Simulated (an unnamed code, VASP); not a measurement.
**InPd: VASP beside the unnamed code**

INCAR

```
ALGO = Normal
EDIFF = 1E-7
EDIFFG = -0.01
ENCUT = 500
GGA = PS
GGA_COMPAT = F
IBRION = 2
ISIF = 3
ISMEAR = 0
LASPH = T
LCHARG = F
LREAL = F
LWAVE = F
NELM = 120
NELMIN = 4
NSW = 80
PREC = Accurate
SIGMA = 0.1
```

The input KPOINTS:

```
k-points
0
Gamma
  8 8 8
```

Contents of POSCAR:

```
InPd
1.0
    3.2718850000      0.0000000000      0.0000000000
    0.0000000000      3.2718850000      0.0000000000
    0.0000000000      0.0000000000      3.2718850000
In Pd
1 1
Direct
    0.0000000000      0.0000000000      0.0000000000
    0.5000000000      0.5000000000      0.5000000000
```

Input for the unnamed code:

```yaml
crystal:
  lattice:
    - [3.271885, 0.0, 0.0]
    - [0.0, 3.271885, 0.0]
    - [0.0, 0.0, 3.271885]
  atoms:
    - { symbol: In, position: [0.0, 0.0, 0.0] }
    - { symbol: Pd, position: [0.5, 0.5, 0.5] }
basis:
  ecutwfc: 557.833418042754
kpoints:
  mp_grid:
    grid: [8, 8, 8]
hamiltonian:
  xc: pbesol
scf:
  occupations:
    method: gaussian
    width: 0.1
relax:
  cell: {}
```

Alike in both runs: task relaxation of cell and atoms; functional PBEsol; k mesh 8 × 8 × 8; occupations gaussian, width 0.1 eV; no spin polarisation.

|  | VASP | unnamed code |
| --- | --- | --- |
| version | VASP 6.6.1 | unnamed code |
| potentials or method | VASP PAW PBE potentials, release 64 (In_d, Pd), cutoff 500 eV | plane waves, PAW |
| valence electrons in the cell | 23 | 31 |

```csv
,VASP,unnamed code,unnamed code less VASP
relaxed volume (Å³/atom),17.13,17.11,-0.022
relaxed length of the cell vector where the two differ most in proportion (Å),3.248,3.247,-0.0014
```

VASP's potentials were made for PBE, not for PBEsol. VASP's potentials hold 23 valence electrons a cell and the unnamed code's 31, so a difference there can come from the potentials and not from the codes.
